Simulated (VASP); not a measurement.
Be3N2, 10 atoms in the cell. Symmetry: P6_3/mmc, No. 194, hexagonal system. The conventional cell has a = 2.842 Å, b = 2.842 Å, c = 9.747 Å, α = 90.00°, β = 90.00°, γ = 120.00°. Be (site symmetry 3m) has 4 N at 1.67 to 1.81 Å and 6 Be at 2.24 to 2.34 Å within 2.4 Å. Be (site symmetry -6m2) has 3 N at 1.64 Å within 2.2 Å. N (site symmetry -3m) has 8 Be at 1.81 to 2.44 Å within 2.5 Å. N (site symmetry -6m2) has 5 Be at 1.64 to 1.67 Å within 2.2 Å. 

* Program: VASP 6.6.1
* Task: single point
* Functional: LDA
* Potentials or basis: VASP PAW LDA potentials, release 64 (Be, N)
* Cutoff: 600 eV
* k mesh: 9 × 9 × 2
* Occupations: gaussian, width 0.1 eV
* Spin: no spin polarisation
* Dipole correction: no
* Further INCAR settings: ALGO = Normal; EDIFF = 1e-06; NBANDS = 27

Potentials or basis: VASP PAW LDA potentials, release 64 (Be, N).

Command:

```sh
$ cat potpaw_LDA.64/Be/POTCAR potpaw_LDA.64/N/POTCAR > POTCAR
$ mpirun -np 1 vasp_std > vasp.out
```

Hardware: 1 thread of Intel Xeon 8481C (shared host).

**Question.** How long does it take, and how much memory?

**Answer.** Run time: 43 s on 1 thread of Intel Xeon 8481C (shared host), peak memory 0.18 GiB. Counts: scf iterations 14, k points 24.
